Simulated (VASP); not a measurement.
# Al9Si7C7N9 (P1) in VASP: single point with PBEsol

Aim: the single point of Al9Si7C7N9 with PBEsol.

All numbers are computed with VASP 6.6.1; they aren't measurements. Logs are shortened: lines on timing, memory, paths and dates and some standing lists are left out, and cuts for length are marked.

## 1. The cell of the first run

The typed cell holds 96 atoms: a = 9.308 Å, b = 10.778 Å, c = 10.019 Å, α = 90.00°, β = 90.00°, γ = 90.00°.

## 2. Single point, PBEsol

Input file INCAR:

```
ALGO     = Normal         # electronic algorithm
EDIFF    = 1E-6           # SCF threshold, eV
ENCUT    = 520            # plane-wave cutoff, eV
GGA      = PS             # functional
ISIF     = 2              # what is computed and relaxed
ISMEAR   = -1             # smearing method
ISYM     = 0            
LASPH    = True           # aspherical terms in the spheres
LCHARG   = False          # write CHGCAR
LREAL    = Auto         
LWAVE    = False          # write WAVECAR
NBANDS   = 246            # bands
NELM     = 60             # most SCF steps
PREC     = Accurate       # precision mode
SIGMA    = 0.05           # smearing width, eV
```

Input file KPOINTS:

```
Automatic mesh
0
Gamma
  1 1 1
  0.25 0.25 0.25
```

Input file POSCAR:

```
Al9Si7C7N9
1.0
    9.3076441328      0.0000000000      0.0000000000
    0.0000000000     10.7775313382      0.0000000000
    0.0000000000      0.0000000000     10.0191970648
Si Al C N
21 27 21 27
Direct
    0.1622280000      0.0806370000      0.2501620000
    0.1637500000      0.0794480000      0.7523100000
    0.4993400000      0.0789020000      0.2486080000
    0.4992050000      0.0823960000      0.7527500000
    0.9907850000      0.8338890000      0.2527320000
    0.0007280000      0.8345230000      0.7458140000
    0.8362470000      0.0801920000      0.2515740000
    0.6634430000      0.3352340000      0.7520850000
    0.5023950000      0.5774360000      0.2507080000
    0.5030330000      0.5810340000      0.7469230000
    0.8318660000      0.5841490000      0.2508810000
    0.1687740000      0.4164940000      0.5025460000
    0.1687810000      0.4156500000      0.0016550000
    0.4960060000      0.4136200000      0.9991030000
    0.3388480000      0.6612420000      0.5002600000
    0.3348800000      0.6627740000      0.0007310000
    0.1655910000      0.9146090000      0.9960330000
    0.8326220000      0.4170080000      0.4988780000
    0.5007690000      0.9175050000      0.4981190000
    0.5013380000      0.9154740000      0.9971670000
    0.8349130000      0.9191260000      0.4976450000
    0.0021440000      0.3393450000      0.2481160000
    0.0020590000      0.3334530000      0.7455380000
    0.3304230000      0.3315000000      0.2514850000
    0.3306810000      0.3297030000      0.7442590000
    0.1701670000      0.5817060000      0.2509540000
    0.1685990000      0.5814720000      0.7527150000
    0.8338120000      0.0880900000      0.7499820000
    0.6693180000      0.3373620000      0.2464010000
    0.3353310000      0.8309470000      0.2474450000
    0.3372360000      0.8306660000      0.7454250000
    0.8307010000      0.5850600000      0.7523550000
    0.6675490000      0.8340460000      0.2472840000
    0.6659670000      0.8325730000      0.7499590000
    0.0048620000      0.1684790000      0.4941690000
    0.9978710000      0.1709360000      0.9956470000
    0.3300950000      0.1601290000      0.4972690000
    0.3311100000      0.1654060000      0.9971220000
    0.0007520000      0.6654460000      0.5007690000
    0.9990850000      0.6678400000      0.9961190000
    0.6648700000      0.1680210000      0.4968700000
    0.6666670000      0.1666460000      0.9922800000
    0.5009090000      0.4148930000      0.4966450000
    0.1649740000      0.9147540000      0.4992140000
    0.8355320000      0.4233770000      0.0013000000
    0.6637120000      0.6666890000      0.4973670000
    0.6681420000      0.6660620000      0.9989950000
    0.8291510000      0.9229620000      0.9993200000
    0.0008490000      0.1622190000      0.1961020000
    0.0131870000      0.1600890000      0.6886040000
    0.9969490000      0.6714480000      0.1949770000
    0.0042810000      0.6750000000      0.6966660000
    0.6531590000      0.1732820000      0.6911680000
    0.4972940000      0.4196180000      0.1825560000
    0.6643290000      0.6593310000      0.1979440000
    0.6562540000      0.6628860000      0.6909840000
    0.8386420000      0.9227850000      0.1935470000
    0.9995550000      0.3473400000      0.4457680000
    0.0089900000      0.3437570000      0.9402010000
    0.5000820000      0.0735750000      0.4289900000
    0.4949900000      0.0733990000      0.9352280000
    0.3244950000      0.3311140000      0.4476970000
    0.3301610000      0.3390330000      0.9405960000
    0.9907650000      0.8366750000      0.4361840000
    0.6608010000      0.3432690000      0.9349430000
    0.4922510000      0.5839840000      0.4328000000
    0.3406560000      0.8254440000      0.4469440000
    0.3296260000      0.8272610000      0.9474990000
    0.6592280000      0.8361160000      0.9419030000
    0.3300380000      0.1509710000      0.1920300000
    0.3293190000      0.1488970000      0.6953080000
    0.1690480000      0.4196280000      0.1812870000
    0.1696780000      0.4213350000      0.6808490000
    0.6663460000      0.1587660000      0.1955950000
    0.5049160000      0.4205380000      0.6935050000
    0.3429460000      0.6624550000      0.1797340000
    0.3421010000      0.6579010000      0.6859190000
    0.1606310000      0.9188440000      0.1814700000
    0.1623500000      0.9194250000      0.6960490000
    0.8354690000      0.4272090000      0.1940020000
    0.8210970000      0.4138120000      0.6799060000
    0.4968220000      0.9245920000      0.1828560000
    0.4993260000      0.9266900000      0.6796780000
    0.8414920000      0.9160170000      0.6811100000
    0.1667360000      0.0758220000      0.4256450000
    0.1659440000      0.0694160000      0.9345280000
    0.1769730000      0.5805820000      0.4467580000
    0.1787580000      0.5817150000      0.9478440000
    0.0076870000      0.8422200000      0.9295220000
    0.8322930000      0.0775370000      0.4357260000
    0.8352240000      0.0857410000      0.9372420000
    0.6787480000      0.3371610000      0.4386830000
    0.4862670000      0.5795380000      0.9321710000
    0.8325790000      0.5746990000      0.4361050000
    0.8350850000      0.5866960000      0.9394030000
    0.6687320000      0.8449000000      0.4495340000
```

Potentials or basis: VASP PAW PBE potentials, release 64 (Si, Al, C, N).

The run is started by

```
$ cat potpaw_PBE.64/Si/POTCAR potpaw_PBE.64/Al/POTCAR potpaw_PBE.64/C/POTCAR potpaw_PBE.64/N/POTCAR > POTCAR
$ mpirun -np 1 vasp_std > vasp.out
```

OUTCAR:

```text
EDIFF = 1E-6
   ENCUT = 520
   GGA = PS
   ISIF = 2
   ISMEAR = -1
   ISYM = 0
   LASPH = True
   LREAL = Auto
   NELM = 60
   PREC = Accurate

 ion  position               nearest neighbor table
   1  0.162  0.081  0.250-  85 1.76  49 1.82  70 1.83  78 1.87  35 3.00   7 3.03  37 3.05  44 3.07
                             5 3.10  17 3.11  38 3.12  24 3.12  36 3.13  30 3.14   3 3.14  22 3.16
   2  0.164  0.079  0.752-  50 1.77  71 1.81  79 1.81  86 1.83  17 3.02   6 3.05  36 3.05  38 3.05
                            28 3.07  44 3.10  37 3.11  25 3.11   4 3.12  23 3.12  35 3.13  31 3.13
   3  0.499  0.079  0.249-  82 1.79  60 1.81  70 1.85  74 1.85  19 3.05  33 3.07  20 3.07  37 3.07
                            30 3.08  41 3.08  38 3.11   7 3.14   1 3.14  24 3.14  42 3.15  29 3.20
   4  0.499  0.082  0.753-  71 1.83  83 1.83  61 1.83  53 1.84  42 3.00  20 3.04  38 3.04  25 3.09
                            31 3.10  34 3.11  19 3.11  28 3.12  37 3.12   2 3.12   8 3.12  41 3.13
   5  0.991  0.834  0.253-  57 1.81  64 1.84  51 1.84  78 1.96  21 2.99  33 3.01   7 3.02  11 3.07
                            39 3.08  44 3.08   1 3.10  48 3.10  40 3.13  26 3.19  30 3.21
   6  0.001  0.835  0.746-  52 1.79  79 1.83  84 1.84  89 1.84  44 3.03   2 3.05  39 3.06  17 3.06
                            21 3.07  40 3.08  34 3.12  32 3.12  31 3.13  28 3.14  27 3.14  48 3.15
   7  0.836  0.080  0.252-  57 1.79  90 1.85  49 1.85  74 1.88  21 3.02   5 3.02   1 3.03  48 3.04
                            35 3.05  41 3.08  33 3.08  36 3.13   3 3.14  29 3.18  42 3.18  22 3.19
   8  0.663  0.335  0.752-  65 1.83  75 1.83  81 1.84  53 1.85  42 3.02  10 3.04  14 3.04  43 3.09
                            25 3.10  28 3.10  32 3.11  18 3.11  45 3.11   4 3.12  41 3.13  23 3.15
   9  0.502  0.577  0.251-  55 1.82  66 1.83  54 1.83  76 1.88  29 3.02  43 3.02  46 3.05  15 3.06
                            11 3.07  14 3.08  16 3.09  26 3.09  24 3.10  47 3.11  30 3.14  33 3.16
  10  0.503  0.581  0.747-  56 1.77  75 1.81  77 1.82  93 1.86  15 3.03   8 3.04  32 3.05  46 3.06
                            43 3.08  47 3.10  31 3.10  14 3.11  34 3.11  16 3.11  27 3.11  25 3.15
  11  0.832  0.584  0.251-  80 1.79  55 1.84  94 1.86  51 1.89  45 3.04  46 3.06  29 3.06   9 3.07
                            18 3.07   5 3.07  47 3.08  22 3.08  39 3.08  33 3.10  40 3.12  26 3.15
  12  0.169  0.416  0.503-  73 1.79  62 1.80  58 1.83  87 1.86  25 3.00  23 3.02  24 3.07  27 3.07
                            15 3.08  35 3.08  26 3.09  43 3.09  22 3.10  39 3.11  18 3.13  37 3.15
  13  0.169  0.416  0.002-  59 1.79  72 1.80  63 1.82  88 1.87  22 3.03  14 3.05  24 3.06  27 3.07
                            26 3.07  16 3.08  36 3.08  38 3.09  45 3.10  23 3.13  25 3.13  40 3.14
  14  0.496  0.414  0.999-  65 1.83  63 1.84  54 1.84  93 1.91   8 3.04  13 3.05  29 3.07  16 3.08
                             9 3.08  38 3.08  24 3.09  42 3.10  10 3.11  25 3.12  47 3.16  45 3.16
  15  0.339  0.661  0.500-  66 1.79  87 1.82  67 1.85  77 1.86  46 3.02  10 3.03  43 3.05  31 3.06
                             9 3.06  26 3.07  12 3.08  27 3.11  30 3.12  19 3.15  39 3.15  44 3.18
  16  0.335  0.663  0.001-  88 1.78  76 1.80  93 1.81  68 1.85  27 3.06  30 3.07  26 3.07  14 3.08
                            13 3.08   9 3.09  47 3.10  10 3.11  40 3.13  31 3.13  20 3.13  17 3.14
  17  0.166  0.915  0.996-  86 1.78  89 1.79  68 1.86  78 1.86   2 3.02   6 3.06  40 3.08  30 3.11
                            31 3.11  38 3.11   1 3.11  20 3.13  48 3.13  16 3.14  36 3.17
  18  0.833  0.417  0.499-  92 1.78  58 1.81  94 1.81  81 1.82  23 3.07  11 3.07  29 3.07  22 3.08
                            43 3.09  39 3.10  41 3.10   8 3.11  46 3.12  32 3.12  35 3.12  12 3.13
  19  0.501  0.918  0.498-  96 1.81  60 1.82  83 1.82  67 1.86   3 3.05  31 3.05  37 3.06  33 3.09
                            30 3.09  34 3.09  46 3.10  41 3.10   4 3.11  21 3.11  44 3.13  15 3.15
  20  0.501  0.915  0.997-  69 1.79  61 1.81  82 1.86  68 1.93   4 3.04  34 3.05  48 3.05  33 3.07
                             3 3.07  30 3.08  31 3.09  47 3.10  42 3.11  17 3.13  38 3.13  16 3.13
  21  0.835  0.919  0.498-  96 1.81  64 1.81  90 1.82  84 1.84   5 2.99   7 3.02   6 3.07  44 3.07
                            33 3.09  19 3.11  41 3.11  28 3.12  35 3.12  34 3.12  39 3.14  46 3.15
[... 374 lines left out ...]
   ISYM   =      0    0-nonsym 1-usesym 2-fastsym
   POTIM  = 0.5000    time-step for ionic-motion
   TEBEG  =    0.0;   TEEND  =   0.0 temperature during run
   PSTRESS=    0.0 pullay stress
   NELECT =     384.0000    total number of electrons
   NUPDOWN=      -1.0000    fix difference up-down
   EMIN   =  10.00;   EMAX   =-10.00  energy-range for DOS
   EFERMI =   0.00;   METHOD = LEGACY
   ISMEAR =    -1;   SIGMA  =   0.05  broadening in eV -4-tet -1-fermi 0-gaus
   EFERMI_NEDOS =   21; number of points for ismear=-14 and -15
   IALGO  =     38    algorithm
   IMIX   =      4    mixing-type and parameters
     AMIX     =   0.40;   BMIX     =  1.00
     AMIX_MAG =   1.60;   BMIX_MAG =  1.00
  volume/ion in A,a.u.               =      10.47        70.65
  Fermi-wavevector in a.u.,A,eV,Ry     =   1.187922  2.244847 19.199978  1.411159
  Thomas-Fermi vector in A             =   2.324063
   LORBIT       =      0    0 simple, 1 ext, 2 COOP (PROOUT), +10 PAW based schemes
   GGA     = PS    functional components
   LHFCALC =     F    Hartree Fock is set to
   AEXX    =    0.0000 exact exchange contribution
   IVDW    =     0    specifies the selected vdW correction
   LEPSILON=     F    determine dielectric tensor
   LRPA    =     F    only Hartree local field effects (RPA)
 non-spin polarized calculation
  energy-cutoff  :      520.00
  volume of cell :     1005.06
 maximum number of plane-waves:     27056
 NGX is ok and might be reduce to    70

 number of electron     383.9999995 magnetization

 Free energy of the ion-electron system (eV)
  ---------------------------------------------------
  ext. energy  EPLUGINS =         0.00000000
  ---------------------------------------------------
  free energy    TOTEN  =      -742.30431577 eV

  energy without entropy =     -742.30431577  energy(sigma->0) =     -742.30431577

 E-fermi :   8.7294     XC(G=0): -11.2562

 val. band max:        7.5042037433   @ k =   0.2500   0.2500   0.2500
 cond. band min:      10.6182199453   @ k =  -0.2500   0.2500  -0.2500
 fundamental gap:      3.1140162020
 Fermi energy:         8.7293765343

 k-point     1 :       0.2500    0.2500    0.2500
  band No.  band energies     occupation
      1      -9.6340      2.00000
      2      -9.3170      2.00000
      3      -9.2268      2.00000
      4      -8.9155      2.00000
      5      -8.7928      2.00000
      6      -8.6521      2.00000
[... 817 lines left out ...]
    203      11.5749      0.00000
    204      11.6281      0.00000
 [bands above 204 left out]

------------------------ aborting loop because EDIFF is reached ----------------------------------------

  FORCE on cell =-STRESS in cart. coord.  units (eV):
  Direction    XX          YY          ZZ          XY          YZ          ZX
  --------------------------------------------------------------------------------------
  -------------------------------------------------------------------------------------
  Total        0.9093465      1.0399748      0.7968717     -3.8185022      1.8081223     -0.0235201
  in kB        1.4495993      1.6578354      1.2703020     -6.0871170      2.8823479     -0.0374936
  external PRESSURE =       1.4592456 kB  Pullay stress =       0.0000000 kB

 VOLUME and BASIS-vectors are now :
 -----------------------------------------------------------------------------
  energy-cutoff  :      520.00
  volume of cell :     1005.06
      direct lattice vectors                 reciprocal lattice vectors
     9.307644133  0.000000000  0.000000000     0.107438573  0.000000000  0.000000000
     0.000000000 10.777531338  0.000000000     0.000000000  0.092785627  0.000000000
     0.000000000  0.000000000 10.019197065     0.000000000  0.000000000  0.099808397

 POSITION                                       TOTAL-FORCE (eV/Angst)
 -----------------------------------------------------------------------------------
      1.50996      0.86907      2.50642         0.015171      0.000528     -0.000628
      1.52413      0.85625      7.53754         0.020235     -0.003901      0.000636
      4.64768      0.85037      2.49085         0.011590      0.002977     -0.012143
      4.64642      0.88803      7.54195         0.007997     -0.003632     -0.008696
      9.22187      8.98726      2.53217         0.013097      0.005896      0.001533
      0.00678      8.99410      7.47246         0.003925      0.014175      0.006672
[... 88 lines left out ...]
      7.77267      6.32313      9.41206        -0.011307     -0.007710      0.003577
      6.22432      9.10594      4.50397         0.001565     -0.020740     -0.011792
 -----------------------------------------------------------------------------------
    total drift:                               -0.013871     -0.043689      0.001344

  FREE ENERGIE OF THE ION-ELECTRON SYSTEM (eV)
  ---------------------------------------------------
  free  energy   TOTEN  =      -742.3043157707 eV

  energy  without entropy=     -742.3043157707  energy(sigma->0) =     -742.30431577
```

Wall time 31 min (1 thread of Intel Xeon Platinum 8259CL at 2.50GHz (Skylake/Cascade Lake), shared host); peak memory 1.2 GiB.

Results:

- Free energy: -742.3043 eV
- Pressure: 0.1 GPa
- Largest force: 0.034 eV/Å
- Band gap on the k mesh: 3.11 eV

Forces in eV/Å, atoms in the order of the input:
```
Si   0.015  0.001 -0.001
Si   0.020 -0.004  0.001
Si   0.012  0.003 -0.012
Si   0.008 -0.004 -0.009
Si   0.013  0.006  0.002
Si   0.004  0.014  0.007
Si  -0.011  0.010  0.004
Si   0.007  0.005  0.000
Si  -0.002  0.005  0.004
Si  -0.005 -0.008  0.006
Si   0.016 -0.002 -0.001
Si  -0.007  0.005 -0.001
Si   0.002  0.012  0.006
Si   0.000  0.001 -0.003
Si  -0.013 -0.001  0.011
Si   0.002  0.000  0.002
Si  -0.004 -0.001  0.009
Si  -0.010  0.006  0.009
Si  -0.004 -0.001  0.008
Si  -0.008 -0.004  0.012
Si  -0.010  0.001  0.005
Al   0.000  0.009 -0.007
Al  -0.004  0.010 -0.013
Al  -0.011 -0.007 -0.004
Al   0.003 -0.006 -0.012
Al   0.016 -0.001  0.005
Al   0.018 -0.001  0.012
Al  -0.005 -0.009  0.002
Al   0.007 -0.011  0.000
Al   0.003 -0.004 -0.015
Al   0.000 -0.004 -0.013
Al  -0.001 -0.017  0.000
Al  -0.006  0.011  0.005
Al   0.006  0.024 -0.007
Al   0.000 -0.011 -0.015
Al   0.004 -0.009 -0.012
Al  -0.008 -0.008  0.010
Al  -0.009  0.001  0.004
Al  -0.002 -0.006 -0.009
Al   0.009  0.009 -0.013
Al   0.008  0.002 -0.012
Al   0.004 -0.003  0.008
Al   0.016 -0.006  0.007
Al   0.006  0.001  0.015
Al  -0.004  0.008  0.006
Al   0.013  0.003 -0.018
Al   0.005 -0.010 -0.009
Al   0.009 -0.003 -0.004
C    0.002  0.030 -0.004
C   -0.019  0.024 -0.006
C    0.005 -0.016 -0.003
C    0.008 -0.026  0.006
C    0.007 -0.019 -0.015
C   -0.009 -0.018  0.004
C   -0.008  0.019 -0.014
C    0.024  0.012 -0.013
C   -0.020 -0.016 -0.023
C    0.009 -0.016 -0.016
C   -0.023 -0.007 -0.003
C    0.000  0.018  0.012
C   -0.009  0.017  0.025
C    0.003 -0.009 -0.007
C   -0.001 -0.011 -0.008
C    0.014 -0.012  0.009
C    0.015  0.005  0.003
C    0.008 -0.017  0.006
C   -0.023  0.009  0.006
C    0.002  0.011 -0.006
C    0.007 -0.008 -0.002
N   -0.005  0.014 -0.010
N   -0.001  0.012 -0.009
N   -0.002  0.001  0.012
N   -0.004 -0.002  0.011
N    0.002  0.017 -0.006
N   -0.005 -0.008 -0.013
N   -0.007  0.008  0.018
N   -0.020  0.011  0.014
N   -0.002 -0.022  0.003
N    0.020 -0.010 -0.018
N    0.003 -0.022 -0.009
N    0.007  0.012  0.008
N   -0.003 -0.016 -0.008
N    0.004 -0.015  0.004
N   -0.025  0.021  0.009
N    0.004  0.003  0.031
N   -0.001  0.018  0.016
N   -0.010  0.012 -0.008
N   -0.014 -0.006 -0.012
N   -0.023 -0.011  0.011
N    0.000  0.023  0.012
N    0.007 -0.004  0.004
N   -0.026 -0.004 -0.004
N    0.017  0.000  0.009
N    0.000  0.019  0.021
N   -0.011 -0.008  0.004
N    0.002 -0.021 -0.012
```

Levels at points of the mesh, in eV from the valence-band top:
| k point | band 190 | band 191 | band 192 | band 193 | band 194 | band 195 |
| --- | --- | --- | --- | --- | --- | --- |
| (0.25, 0.25, 0.25) | -0.22 | -0.11 | 0.00 | 3.12 | 3.28 | 3.47 |

Caveat: the PAW data sets were made with another functional, which shifts forces and pressure a little; a shifted mesh leaves out Γ, where band edges can lie.
